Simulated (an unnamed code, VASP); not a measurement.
**One calculation of Cl, two programs**

```xyz
4
Lattice="3.4415 -1.9385 0.0000 3.4415 1.9385 0.0000 0.0000 0.0000 8.0008" Properties=species:S:1:pos:R:3 pbc="T T T"
Cl    3.4415    1.4466    0.8901
Cl    3.4415   -0.4919    3.1103
Cl    3.4415   -1.4466    7.1107
Cl    3.4415    0.4919    4.8905
```

Alike in both runs: functional PBEsol; k mesh 8 × 8 × 4; occupations gaussian, width 0.02 eV; no spin polarisation.

The unnamed code relaxed the structure, and its values are those at the end. VASP's run is a single point on that final structure, the one shown.

|  | VASP | unnamed code |
| --- | --- | --- |
| version | VASP 6.6.1 | unnamed code |
| potentials or method | VASP PAW PBE potentials, release 64 (Cl) | scalar-relativistic, plane waves, PAW |
| plane-wave cutoff (eV) | 500 | 420 |
| valence electrons in the cell | 28 | 28 |

```csv
,VASP,unnamed code,unnamed code less VASP
gap on the k mesh at the Fermi level (eV),2.06,2.02,-0.047
least direct gap on the mesh (eV),2.06,2.02,-0.047
pressure (GPa),-0.3,0.0,+0.29
rms of the force components (eV/Å),0.086,0.003,-0.0825
```

VASP's potentials were made for PBE, not for PBEsol.
